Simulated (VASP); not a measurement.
Write the native input for VASP 6.6.1 that does the following.

* Task: relaxation of cell and atoms
* Functional: PBE
* Potentials or basis: VASP PAW PBE potentials, release 64 (Pd, C)
* Cutoff: 600 eV
* k mesh: 6 × 6 × 6
* Occupations: gaussian, width 0.1 eV
* Spin: no spin polarisation
* Dipole correction: no
* Further INCAR settings: ALGO = Normal; EDIFF = 1e-07; IBRION = 2; EDIFFG = -0.04; NSW = 90; ISIF = 3

The structure of PdC3 lies in POSCAR:

```
PdC3
1.0
   -2.3056635700      2.3056635700      2.3056635700
    2.3056635700     -2.3056635700      2.3056635700
    2.3056635700      2.3056635700     -2.3056635700
Pd C
1 3
Direct
    0.0000000000      0.0000000000      0.0000000000
    0.0000000000      0.5000000000      0.5000000000
    0.5000000000      0.0000000000      0.5000000000
    0.5000000000      0.5000000000      0.0000000000
```

The cell was generated, and may not be a known phase.

These files were run (other wordings do the same):

INCAR

```
ALGO     = Normal         # electronic algorithm
EDIFF    = 1E-7           # SCF threshold, eV
EDIFFG   = -0.04          # ionic threshold
ENCUT    = 600            # plane-wave cutoff, eV
GGA      = PE             # functional
GGA_COMPAT= False        
IBRION   = 2              # ionic algorithm
ISIF     = 3              # what is computed and relaxed
ISMEAR   = 0              # smearing method
LASPH    = True           # aspherical terms in the spheres
LCHARG   = False          # write CHGCAR
LREAL    = False          # projectors in reciprocal space
LWAVE    = False          # write WAVECAR
NELM     = 120            # most SCF steps
NELMIN   = 4            
NSW      = 90             # ionic steps
PREC     = Accurate       # precision mode
SIGMA    = 0.1            # smearing width, eV
```

KPOINTS

```
k-points
0
Gamma
  6 6 6
```

Potentials or basis: VASP PAW PBE potentials, release 64 (Pd, C).

The run is started by

```sh
$ cat potpaw_PBE.64/Pd/POTCAR potpaw_PBE.64/C/POTCAR > POTCAR
$ mpirun -np 1 vasp_std > vasp.out
```

It gave:

| Quantity | Value |
| --- | --- |
| Relaxed volume | 8.83 Å³/atom |
| Relaxed cell | a = 3.580 Å, b = 3.580 Å, c = 3.580 Å, α = 109.47°, β = 109.47°, γ = 109.47° |
| Space group after relaxing (to 0.1 Å) | Im-3m (No. 229) |
| Energy gained by relaxing | 520.8 meV/atom |
| Ionic steps | 3 |
| Pressure after relaxing | -0.3 GPa |
| Band gap on the k mesh | zero (bands 11 and 12 overlap by 1.97 eV) |

Caveat: the volume moved by over 15 % at a fixed basis, so the end points are rough.

Run time: 44 s on 1 thread of Intel(R) Xeon(R) Processor (Emerald Rapids) (shared host), peak memory 0.19 GiB.
